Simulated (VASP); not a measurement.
# CrCoN2 (P6_3/mmc) in VASP: single point with PBE

Aim: the single point of CrCoN2 with PBE.

Program: VASP 6.6.1. These are calculated values, not measurements. Logs are shortened: lines on timing, memory, paths and dates and some standing lists are left out, and cuts for length are marked.

**1. The cell of the first run**

It takes space group P6_3/mmc (No. 194, hexagonal). Conventional cell: a = 2.692 Å, b = 2.692 Å, c = 9.506 Å, α = 90.00°, β = 90.00°, γ = 120.00°. Cr (site symmetry -6m2) has 6 N at 2.03 Å and 6 Cr at 2.69 Å within 2.7 Å. Within 2.5 Å of Co (site symmetry -3m) lie 6 N at 1.88 Å. N (site symmetry 3m) has 3 Co at 1.88 Å and 3 Cr at 2.03 Å within 2.5 Å.

**2. Single point, PBE (strained and its atoms moved)**

Input file INCAR:

```
  ALGO = Normal
  EDIFF = 1E-6
  ENCUT = 520
  GGA = PE
  ISIF = 2
  ISMEAR = 0
  LASPH = True
  LCHARG = False
  LREAL = False
  LWAVE = False
  NBANDS = 41
  NELM = 80
  PREC = Accurate
  SIGMA = 0.1
```

Input file KPOINTS:

```
k-points
0
Gamma
  12 12 4
```

Input file POSCAR:

```
CrCoN2
1.0
    2.6921423767      0.0000000000      0.0000000000
   -1.3460711884      2.3314636889      0.0000000000
    0.0000000000      0.0000000000      9.5055666979
Cr Co N
2 2 4
Direct
    0.3333333333      0.6666666667      0.2500000000
    0.6666666667      0.3333333333      0.7500000000
    0.0000000000      0.0000000000      0.0000000000
    0.0000000000      0.0000000000      0.5000000000
    0.6666666667      0.3333333333      0.1118283818
    0.3333333333      0.6666666667      0.8881716182
    0.3333333333      0.6666666667      0.6118283818
    0.6666666667      0.3333333333      0.3881716182
```

Potentials or basis: VASP PAW PBE potentials, release 64 (Cr_pv, Co, N).

Started as:

```
$ cat potpaw_PBE.64/Cr_pv/POTCAR potpaw_PBE.64/Co/POTCAR potpaw_PBE.64/N/POTCAR > POTCAR
$ mpirun -np 1 vasp_std > vasp.out
```

OUTCAR:

```text
EDIFF = 1E-6
   ENCUT = 520
   GGA = PE
   ISIF = 2
   ISMEAR = 0
   LASPH = True
   LREAL = False
   NELM = 80
   PREC = Accurate

 ion  position               nearest neighbor table
   1  0.333  0.667  0.250-   5 2.03   8 2.03   5 2.03   8 2.03   5 2.03   8 2.03   3 2.84   4 2.84
                             3 2.84   4 2.84   3 2.84   4 2.84
   2  0.667  0.333  0.750-   6 2.03   7 2.03   6 2.03   7 2.03   6 2.03   7 2.03   3 2.84   4 2.84
                             3 2.84   4 2.84   3 2.84   4 2.84
   3  0.000  0.000  0.000-   5 1.88   6 1.88   5 1.88   6 1.88   5 1.88   6 1.88   1 2.84   2 2.84
                             1 2.84   2 2.84   2 2.84   1 2.84
   4  0.000  0.000  0.500-   7 1.88   8 1.88   8 1.88   7 1.88   8 1.88   7 1.88   1 2.84   2 2.84
                             1 2.84   2 2.84   2 2.84   1 2.84
   5  0.667  0.333  0.112-   3 1.88   3 1.88   3 1.88   1 2.03   1 2.03   1 2.03
   6  0.333  0.667  0.888-   3 1.88   3 1.88   3 1.88   2 2.03   2 2.03   2 2.03
   7  0.333  0.667  0.612-   4 1.88   4 1.88   4 1.88   2 2.03   2 2.03   2 2.03
   8  0.667  0.333  0.388-   4 1.88   4 1.88   4 1.88   1 2.03   1 2.03   1 2.03

  LATTYP: Found a hexagonal cell.
 ALAT       =     2.6921423767
 C/A-ratio  =     3.5308558642

  Lattice vectors:

 A1 = (   2.6921423767,   0.0000000000,   0.0000000000)
 A2 = (  -1.3460711884,   2.3314636889,   0.0000000000)
 A3 = (   0.0000000000,   0.0000000000,   9.5055666979)

Analysis of symmetry for initial positions (statically):
=====================================================================
 Subroutine PRICEL returns:
 Original cell was already a primitive cell.

 Routine SETGRP: Setting up the symmetry group for a
 hexagonal supercell.

 Subroutine GETGRP returns: Found 24 space group operations
 (whereof 12 operations were pure point group operations)
 out of a pool of 24 trial point group operations.

The static configuration has the point symmetry D_3d.
 The point group associated with its full space group is D_6h.

Analysis of symmetry for dynamics (positions and initial velocities):
=====================================================================
 Subroutine PRICEL returns:
 Original cell was already a primitive cell.

 Routine SETGRP: Setting up the symmetry group for a
 hexagonal supercell.

 Subroutine GETGRP returns: Found 24 space group operations
 (whereof 12 operations were pure point group operations)
 out of a pool of 24 trial point group operations.

The dynamic configuration has the point symmetry D_3d.
 The point group associated with its full space group is D_6h.

 Subroutine INISYM returns: Found 24 space group operations
 (whereof 12 operations are pure point group operations),
 and found     1 'primitive' translations

----------------------------------------------------------------------------------------

                                     Primitive cell

  volume of cell :      59.6629

  direct lattice vectors                    reciprocal lattice vectors
     2.692142377  0.000000000  0.000000000     0.371451380  0.214457554  0.000000000
    -1.346071188  2.331463689  0.000000000     0.000000000  0.428915108  0.000000000
     0.000000000  0.000000000  9.505566698     0.000000000  0.000000000  0.105201513

  length of vectors
     2.692142377  2.692142377  9.505566698     0.428915108  0.428915108  0.105201513

  position of ions in fractional coordinates (direct lattice)
     0.333333333  0.666666667  0.250000000
     0.666666667  0.333333333  0.750000000
     0.000000000  0.000000000  0.000000000
     0.000000000  0.000000000  0.500000000
     0.666666667  0.333333333  0.111828382
     0.333333333  0.666666667  0.888171618
     0.333333333  0.666666667  0.611828382
     0.666666667  0.333333333  0.388171618

  ion indices of the primitive-cell ions
   primitive index   ion index
                 1           1
                 2           2
                 3           3
                 4           4
                 5           5
                 6           6
                 7           7
                 8           8

----------------------------------------------------------------------------------------

 KPOINTS: k-points

Automatic generation of k-mesh.
 Grid dimensions read from file:
 generate k-points for:   12   12    4

 Generating k-lattice:

  Cartesian coordinates                     Fractional coordinates (reciprocal lattice)
     0.030954282  0.017871463  0.000000000     0.083333333  0.000000000  0.000000000
     0.000000000  0.035742926  0.000000000     0.000000000  0.083333333  0.000000000
     0.000000000  0.000000000  0.026300378     0.000000000  0.000000000  0.250000000

  Length of vectors
     0.035742926  0.035742926  0.026300378

  Shift w.r.t. Gamma in fractional coordinates (k-lattice)
     0.000000000  0.000000000  0.000000000

 Subroutine IBZKPT returns following result:
 ===========================================

 Found     57 irreducible k-points:

 Following reciprocal coordinates:
            Coordinates               Weight
  0.000000  0.000000  0.000000      1.000000
  0.083333 -0.000000  0.000000      6.000000
  0.166667 -0.000000  0.000000      6.000000
  0.250000 -0.000000  0.000000      6.000000
  0.333333 -0.000000  0.000000      6.000000
  0.416667 -0.000000  0.000000      6.000000
[... 16 lines left out ...]
  0.250000 -0.000000  0.250000     12.000000
  0.333333 -0.000000  0.250000     12.000000
 [... further k-points ...]
   k-points           NKPTS =     57   k-points in BZ     NKDIM =     57   number of bands    NBANDS=     41
   number of dos      NEDOS =    301   number of ions     NIONS =      8
   total plane-waves  NPLWV =  28800
   dimension x,y,z NGX =    20 NGY =   20 NGZ =   72
   dimension x,y,z NGXF=    40 NGYF=   40 NGZF=  144
   ions per type =               2   2   4
   NGX,Y,Z   is equivalent  to a cutoff of  12.35, 12.35, 12.59 a.u.
   NGXF,Y,Z  is equivalent  to a cutoff of  24.70, 24.70, 25.18 a.u.
 SYSTEM =  unknown system
   PREC   = accura    normal or accurate (medium, high low for compatibility)
   ISTART =      0    job   : 0-new  1-cont  2-samecut
   ICHARG =      2    charge: 1-file 2-atom 10-const
   ISPIN  =      1    spin polarized calculation?
   LNONCOLLINEAR =      F non collinear calculations
   LSORBIT =      F    spin-orbit coupling
   LASPH  =      T    aspherical Exc in radial PAW
   ENCUT  =  520.0 eV  38.22 Ry    6.18 a.u.   5.01  5.01 17.67*2*pi/ulx,y,z
   NELM   =     80;   NELMIN=  2; NELMDL= -5     # of ELM steps
   EDIFF  = 0.1E-05   stopping-criterion for ELM
   LREAL  =      F    real-space projection
   EDIFFG = 0.1E-04   stopping-criterion for IOM
   NSW    =      0    number of steps for IOM
   IBRION =     -1    ionic relax: 0-MD 1-quasi-New 2-CG
   NFREE  =      0    steps in history (QN), initial steepest desc. (CG)
   ISIF   =      2    stress and relaxation
   ISYM   =      2    0-nonsym 1-usesym 2-fastsym
   POTIM  = 0.5000    time-step for ionic-motion
   TEBEG  =    0.0;   TEEND  =   0.0 temperature during run
   PSTRESS=    0.0 pullay stress
   NELECT =      62.0000    total number of electrons
   NUPDOWN=      -1.0000    fix difference up-down
   EMIN   =  10.00;   EMAX   =-10.00  energy-range for DOS
   EFERMI =   0.00;   METHOD = LEGACY
   ISMEAR =     0;   SIGMA  =   0.10  broadening in eV -4-tet -1-fermi 0-gaus
   EFERMI_NEDOS =   21; number of points for ismear=-14 and -15
   IALGO  =     38    algorithm
   IMIX   =      4    mixing-type and parameters
     AMIX     =   0.40;   BMIX     =  1.00
     AMIX_MAG =   1.60;   BMIX_MAG =  1.00
  volume/ion in A,a.u.               =       7.46        50.33
  Fermi-wavevector in a.u.,A,eV,Ry     =   1.658201  3.133545 37.410993  2.749630
  Thomas-Fermi vector in A             =   2.745823
   LORBIT       =      0    0 simple, 1 ext, 2 COOP (PROOUT), +10 PAW based schemes
   GGA     = PE    functional components
   LHFCALC =     F    Hartree Fock is set to
   AEXX    =    0.0000 exact exchange contribution
   IVDW    =     0    specifies the selected vdW correction
   LEPSILON=     F    determine dielectric tensor
   LRPA    =     F    only Hartree local field effects (RPA)
 non-spin polarized calculation
 Gauss-broadening in eV      SIGMA  =   0.10
  energy-cutoff  :      520.00
  volume of cell :       59.66
 maximum number of plane-waves:      1638
 NGX is ok and might be reduce to    20
   NGX =  9   NGY =  9   NGZ = 35

 number of electron      61.9999979 magnetization

 Free energy of the ion-electron system (eV)
  ---------------------------------------------------
  ext. energy  EPLUGINS =         0.00000000
  ---------------------------------------------------
  free energy    TOTEN  =       -65.31427036 eV

  energy without entropy =      -65.28917087  energy(sigma->0) =      -65.30172062

 E-fermi :  12.5894     XC(G=0): -14.2945

 val. band max:       12.5834866559   @ k =   0.4167  -0.0000   0.5000
 cond. band min:      12.6017322535   @ k =   0.0833   0.0833   0.0000
 fundamental gap:      0.0182455975
 Fermi energy:        12.5893747608

 k-point     1 :       0.0000    0.0000    0.0000
  band No.  band energies     occupation
      1     -31.5237      2.00000
      2     -31.5219      2.00000
      3     -31.1977      2.00000
      4     -31.1977      2.00000
      5     -31.1977      2.00000
      6     -31.1977      2.00000
[... 33 lines left out ...]
     40      15.8976      0.00000
     41      16.0189      0.00000

 k-point     2 :       0.0833   -0.0000    0.0000
  band No.  band energies     occupation
      1     -31.5178      2.00000
      2     -31.5162      2.00000
      3     -31.2284      2.00000
      4     -31.2283      2.00000
      5     -31.2046      2.00000
      6     -31.2046      2.00000
[... 33 lines left out ...]
     40      15.7766      0.00000
     41      15.7831      0.00000

 k-point     3 :       0.1667   -0.0000    0.0000
  band No.  band energies     occupation
      1     -31.5016      2.00000
      2     -31.5003      2.00000
      3     -31.3114      2.00000
      4     -31.3113      2.00000
      5     -31.2233      2.00000
      6     -31.2233      2.00000
[... 875 lines left out ...]
      2     -31.4787      2.00000
      3     -31.4235      2.00000
      4     -31.4234      2.00000
      5     -31.2487      2.00000
      6     -31.2487      2.00000
[... 33 lines left out ...]
     40      15.1000      0.00000
     41      15.5766      0.00000

 k-point    24 :       0.3333   -0.0000    0.2500
  band No.  band energies     occupation
      1     -31.5341      2.00000
      2     -31.5339      2.00000
      3     -31.4573      2.00000
      4     -31.4569      2.00000
      5     -31.2741      2.00000
      6     -31.2741      2.00000
[... 33 lines left out ...]
     40      15.5725      0.00000
     41      15.7270      0.00000

 [... further k-points ...]
[... 5 lines left out ...]
  --------------------------------------------------------------------------------------
  -------------------------------------------------------------------------------------
  Total       13.0499464     13.0499464      8.9123066     -0.0000000      0.0000000      0.0000000
  in kB      350.4407618    350.4407619    239.3293755     -0.0000000      0.0000000      0.0000000
  external PRESSURE =     313.4036331 kB  Pullay stress =       0.0000000 kB

 VOLUME and BASIS-vectors are now :
 -----------------------------------------------------------------------------
  energy-cutoff  :      520.00
  volume of cell :       59.66
      direct lattice vectors                 reciprocal lattice vectors
     2.692142377  0.000000000  0.000000000     0.371451380  0.214457554  0.000000000
    -1.346071188  2.331463689  0.000000000     0.000000000  0.428915108  0.000000000
     0.000000000  0.000000000  9.505566698     0.000000000  0.000000000  0.105201513

 POSITION                                       TOTAL-FORCE (eV/Angst)
 -----------------------------------------------------------------------------------
     -0.00000      1.55431      2.37639        -0.000000      0.000000      0.000000
      1.34607      0.77715      7.12918         0.000000      0.000000      0.000000
      0.00000      0.00000      0.00000        -0.000000      0.000000      0.000000
      0.00000      0.00000      4.75278        -0.000000      0.000000      0.000000
      1.34607      0.77715      1.06299        -0.000000      0.000000      3.059661
     -0.00000      1.55431      8.44257         0.000000     -0.000000     -3.059661
     -0.00000      1.55431      5.81578         0.000000     -0.000000      3.059661
      1.34607      0.77715      3.68979        -0.000000      0.000000     -3.059661
 -----------------------------------------------------------------------------------
    total drift:                               -0.000000      0.000000     -0.000000

  FREE ENERGIE OF THE ION-ELECTRON SYSTEM (eV)
  ---------------------------------------------------
  free  energy   TOTEN  =       -65.3142703639 eV

  energy  without entropy=      -65.2891708662  energy(sigma->0) =      -65.30172062
```

Wall time 2 min (1 thread of AMD EPYC 9R14 (Zen 4), shared host); peak memory 0.22 GiB.

Results:

```
Free energy            : -65.3143 eV
Pressure               : 31.3 GPa
Largest force          : 3.060 eV/Å
Band gap on the k mesh : zero (band 31 reaches 12.95 eV, above the bottom of band 32 at 11.47 eV)
```

Forces in eV/Å, atoms in the order of the input:
```
Cr   0.000  0.000  0.000
Cr   0.000  0.000  0.000
Co   0.000  0.000  0.000
Co   0.000  0.000  0.000
N    0.000  0.000  3.060
N    0.000  0.000 -3.060
N    0.000  0.000  3.060
N    0.000  0.000 -3.060
```

Stress tensor (GPa, compression positive):
```
35.04  0.00  0.00
 0.00 35.04  0.00
 0.00  0.00 23.93
```

Caveat: the cell differs from its parent crystal (strained and its atoms moved); the run has no spin polarisation; forces of over 1 eV/Å act on the atoms, so gaps and moduli don't describe the material at rest. Spin polarisation is off, so any magnetic state and its effect on volume and gap are missing.
